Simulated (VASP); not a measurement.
# Zr2S (Fm-3m) in VASP: single point with PBE

Aim: the single point of Zr2S with PBE.

Program: VASP 6.6.1. These are calculated values, not measurements. Logs are shortened: lines on timing, memory, paths and dates and some standing lists are left out, and cuts for length are marked.

### 1 The cell of the first run

The structure is cubic, space group Fm-3m (No. 225). The conventional cell has a = 6.198 Å, b = 6.198 Å, c = 6.198 Å, α = 90.00°, β = 90.00°, γ = 90.00°. Within 3.5 Å of Zr (site symmetry -43m) lie 4 S at 2.68 Å and 6 Zr at 3.10 Å. S (site symmetry m-3m) has 8 Zr at 2.68 Å within 3.5 Å.

The cell was generated, and may not be a known phase.

### 2 Single point, PBE, collinear spin

INCAR reads:

```
SYSTEM = Zr2S
ALGO = Normal
EDIFF = 1E-6
ENCUT = 500
GGA = PE
GGA_COMPAT = .False.
ISIF = 2
ISMEAR = 0
ISPIN = 2
LASPH = .True.
LCHARG = .False.
LMAXMIX = 4
LORBIT = 11
LREAL = .False.
LWAVE = .False.
MAGMOM = 1 1 0
NBANDS = 26
NELM = 200
PREC = Accurate
SIGMA = 0.1
```

KPOINTS reads:

```
k-points
0
Gamma
  6 6 6
  0 0 0
```

POSCAR reads:

```
Zr2S
1.0
    0.0000000000      3.0987843348      3.0987843348
    3.0987843348      0.0000000000      3.0987843348
    3.0987843348      3.0987843348      0.0000000000
Zr S
2 1
Direct
    0.2500000000      0.2500000000      0.2500000000
    0.7500000000      0.7500000000      0.7500000000
    0.0000000000      0.0000000000      0.0000000000
```

Potentials or basis: VASP PAW PBE potentials, release 64 (Zr_sv, S).

Run with:

```console
cat potpaw_PBE.64/Zr_sv/POTCAR potpaw_PBE.64/S/POTCAR > POTCAR
mpirun -np 1 vasp_std > vasp.out
```

OUTCAR:

```text
SYSTEM = Zr2S
   EDIFF = 1E-6
   ENCUT = 500
   GGA = PE
   ISIF = 2
   ISMEAR = 0
   ISPIN = 2
   LASPH = .True.
   LORBIT = 11
   LREAL = .False.
   NELM = 200
   PREC = Accurate

 ion  position               nearest neighbor table
   1  0.250  0.250  0.250-   3 2.68   3 2.68   3 2.68   3 2.68   2 3.10   2 3.10   2 3.10   2 3.10
                             2 3.10   2 3.10
   2  0.750  0.750  0.750-   3 2.68   3 2.68   3 2.68   3 2.68   1 3.10   1 3.10   1 3.10   1 3.10
                             1 3.10   1 3.10
   3  0.000  0.000  0.000-   2 2.68   2 2.68   2 2.68   1 2.68   2 2.68   1 2.68   1 2.68   1 2.68

  LATTYP: Found a face centered cubic cell.
 ALAT       =     6.1975686696

  Lattice vectors:

 A1 = (   0.0000000000,   3.0987843348,   3.0987843348)
 A2 = (   3.0987843348,   0.0000000000,   3.0987843348)
 A3 = (   3.0987843348,   3.0987843348,   0.0000000000)

Analysis of symmetry for initial positions (statically):
=====================================================================
 Subroutine PRICEL returns:
 Original cell was already a primitive cell.

 Routine SETGRP: Setting up the symmetry group for a
 face centered cubic supercell.

 Subroutine GETGRP returns: Found 48 space group operations
 (whereof 48 operations were pure point group operations)
 out of a pool of 48 trial point group operations.

The static configuration has the point symmetry O_h .

Analysis of symmetry for dynamics (positions and initial velocities):
=====================================================================
 Subroutine PRICEL returns:
 Original cell was already a primitive cell.

 Routine SETGRP: Setting up the symmetry group for a
 face centered cubic supercell.

 Subroutine GETGRP returns: Found 48 space group operations
 (whereof 48 operations were pure point group operations)
 out of a pool of 48 trial point group operations.

The dynamic configuration has the point symmetry O_h .

Analysis of structural, dynamic, and magnetic symmetry:
=====================================================================
 Subroutine PRICEL returns:
 Original cell was already a primitive cell.

 Routine SETGRP: Setting up the symmetry group for a
 face centered cubic supercell.

 Subroutine GETGRP returns: Found 48 space group operations
 (whereof 48 operations were pure point group operations)
 out of a pool of 48 trial point group operations.

The overall configuration has the point symmetry O_h .

 Subroutine INISYM returns: Found 48 space group operations
[... 114 lines left out ...]
   LORBIT       =     11    0 simple, 1 ext, 2 COOP (PROOUT), +10 PAW based schemes
   GGA     = PE    functional components
   LHFCALC =     F    Hartree Fock is set to
   AEXX    =    0.0000 exact exchange contribution
   IVDW    =     0    specifies the selected vdW correction
   LEPSILON=     F    determine dielectric tensor
   LRPA    =     F    only Hartree local field effects (RPA)
 spin polarized calculation
 Gauss-broadening in eV      SIGMA  =   0.10
  energy-cutoff  :      500.00
  volume of cell :       59.51
 maximum number of plane-waves:      1527
   NGX = 15   NGY = 15   NGZ = 15

 number of electron      29.9999998 magnetization      -0.0001960

 number of electron      29.9999998 magnetization       0.0007164

 Free energy of the ion-electron system (eV)
  ---------------------------------------------------
  ext. energy  EPLUGINS =         0.00000000
  ---------------------------------------------------
  free energy    TOTEN  =       -23.17407141 eV

  energy without entropy =      -23.17023140  energy(sigma->0) =      -23.17215140

 E-fermi :   9.8739     XC(G=0): -11.1466

 val. band max:        9.7645422388   @ k =   0.5000   0.3333   0.1667
 cond. band min:       9.9842732470   @ k =   0.3333   0.1667   0.0000
 fundamental gap:      0.2197310082
 Fermi energy:         9.8739024962

 spin component 1

 k-point     1 :       0.0000    0.0000    0.0000
  band No.  band energies     occupation
      1     -39.2241      1.00000
      2     -39.0071      1.00000
      3     -17.4954      1.00000
      4     -17.4954      1.00000
      5     -17.4954      1.00000
      6     -16.9635      1.00000
[... 453 lines left out ...]
     25      17.9543      0.00000
     26      18.1382      0.00000
 Fermi energy:         9.8739024962

 spin component 2

 k-point     1 :       0.0000    0.0000    0.0000
  band No.  band energies     occupation
      1     -39.2241      1.00000
      2     -39.0070      1.00000
      3     -17.4954      1.00000
      4     -17.4954      1.00000
      5     -17.4954      1.00000
      6     -16.9635      1.00000
[... 453 lines left out ...]
     25      17.9497      0.00000
     26      18.1504      0.00000

------------------------ aborting loop because EDIFF is reached ----------------------------------------

  FORCE on cell =-STRESS in cart. coord.  units (eV):
  Direction    XX          YY          ZZ          XY          YZ          ZX
  --------------------------------------------------------------------------------------
  -------------------------------------------------------------------------------------
  Total       -0.0288501     -0.0288501     -0.0288501     -0.0000000     -0.0000000      0.0000000
  in kB       -0.7767010     -0.7767010     -0.7767010     -0.0000000     -0.0000000      0.0000000
  external PRESSURE =      -0.7767010 kB  Pullay stress =       0.0000000 kB

 VOLUME and BASIS-vectors are now :
 -----------------------------------------------------------------------------
  energy-cutoff  :      500.00
  volume of cell :       59.51
      direct lattice vectors                 reciprocal lattice vectors
     0.000000000  3.098784335  3.098784335    -0.161353597  0.161353597  0.161353597
     3.098784335  0.000000000  3.098784335     0.161353597 -0.161353597  0.161353597
     3.098784335  3.098784335  0.000000000     0.161353597  0.161353597 -0.161353597

 POSITION                                       TOTAL-FORCE (eV/Angst)
 -----------------------------------------------------------------------------------
      1.54939      1.54939      1.54939         0.000000      0.000000      0.000000
      4.64818      4.64818      4.64818        -0.000000     -0.000000     -0.000000
      0.00000      0.00000      0.00000         0.000000      0.000000      0.000000
 -----------------------------------------------------------------------------------
    total drift:                               -0.000000     -0.000000      0.000000

  FREE ENERGIE OF THE ION-ELECTRON SYSTEM (eV)
  ---------------------------------------------------
  free  energy   TOTEN  =       -23.1740714058 eV

  energy  without entropy=      -23.1702314004  energy(sigma->0) =      -23.17215140

 total charge

# of ion       s       p       d       tot
------------------------------------------
    1        2.157   5.953   1.834   9.944
    2        2.157   5.953   1.834   9.944
    3        1.312   2.391   0.000   3.704
--------------------------------------------------
tot          5.627  14.298   3.668  23.592

 magnetization (x)

# of ion       s       p       d       tot
------------------------------------------
    1       -0.000   0.000  -0.000  -0.000
    2       -0.000   0.000  -0.000  -0.000
    3       -0.000  -0.000   0.000  -0.000
--------------------------------------------------
tot         -0.000  -0.000  -0.000  -0.000
```

OSZICAR:

```text
N       E                     dE             d eps       ncg     rms          rms(c)
DAV:   1     0.243123856991E+03    0.24312E+03   -0.14899E+04  1664   0.109E+03
DAV:   2    -0.521791530783E+01   -0.24834E+03   -0.23775E+03  1978   0.326E+02
DAV:   3    -0.227279445545E+02   -0.17510E+02   -0.17023E+02  2868   0.651E+01
DAV:   4    -0.236267250838E+02   -0.89878E+00   -0.89431E+00  2092   0.133E+01
DAV:   5    -0.236508048438E+02   -0.24080E-01   -0.24064E-01  2512   0.185E+00    0.197E+01
DAV:   6    -0.231616662788E+02    0.48914E+00   -0.14514E+00  2030   0.719E+00    0.899E+00
DAV:   7    -0.231575918017E+02    0.40745E-02   -0.33306E-01  2156   0.319E+00    0.448E+00
DAV:   8    -0.231725960973E+02   -0.15004E-01   -0.50370E-02  2186   0.133E+00    0.208E+00
DAV:   9    -0.231728221830E+02   -0.22609E-03   -0.64560E-03  2092   0.475E-01    0.474E-01
DAV:  10    -0.231739145426E+02   -0.10924E-02   -0.18932E-03  1896   0.309E-01    0.190E-01
DAV:  11    -0.231740523396E+02   -0.13780E-03   -0.46881E-04  2190   0.151E-01    0.743E-02
DAV:  12    -0.231740720500E+02   -0.19710E-04   -0.42092E-05  2144   0.399E-02    0.374E-02
DAV:  13    -0.231740714058E+02    0.64420E-06   -0.70843E-06  1912   0.156E-02
   1 F= -.23174071E+02 E0= -.23172151E+02  d E =-.384001E-02  mag=    -0.0001
```

Run time: 44 s. Hardware: 1 thread of Intel Xeon 8481C, shared host; peak memory 0.21 GiB.

Results:

| Property | Result |
| --- | --- |
| Free energy | -23.1741 eV |
| Pressure | -0.1 GPa |
| Band gap on the k mesh | zero (filled and empty bands overlap) |
| Net moment | 0.00 μB per cell |
| Valence electrons inside the program's atomic spheres | Zr 9.94; S 3.70 |

Levels at points of the mesh, in eV from the Fermi level:
Spin up:
```csv
k point,band 11,band 12,band 13,band 14,band 15,band 16,band 17,band 18,band 19,band 20
"(0.00, 0.00, 0.00)",-6.39,-6.39,-2.41,-2.41,-1.68,3.09,3.09,3.09,3.32,3.32
"(0.50, 0.00, 0.00)",-5.73,-5.73,-0.57,-0.57,-0.56,0.74,0.74,0.74,0.98,0.98
"(0.50, 0.50, 0.00)",-5.15,-5.15,-2.56,-1.62,-1.32,1.23,1.23,1.86,1.86,2.81
```
Spin down:
```
           k point  band 11  band 12  band 13  band 14  band 15  band 16  band 17  band 18  band 19  band 20
(0.00, 0.00, 0.00)    -6.39    -6.39    -2.41    -2.41    -1.68     3.09     3.09     3.09     3.32     3.32
(0.50, 0.00, 0.00)    -5.73    -5.73    -0.57    -0.57    -0.56     0.74     0.74     0.74     0.98     0.98
(0.50, 0.50, 0.00)    -5.15    -5.15    -2.56    -1.62    -1.32     1.23     1.23     1.86     1.86     2.81
```

The gap in the log of VASP goes by the Fermi energy; the results here count the filled bands.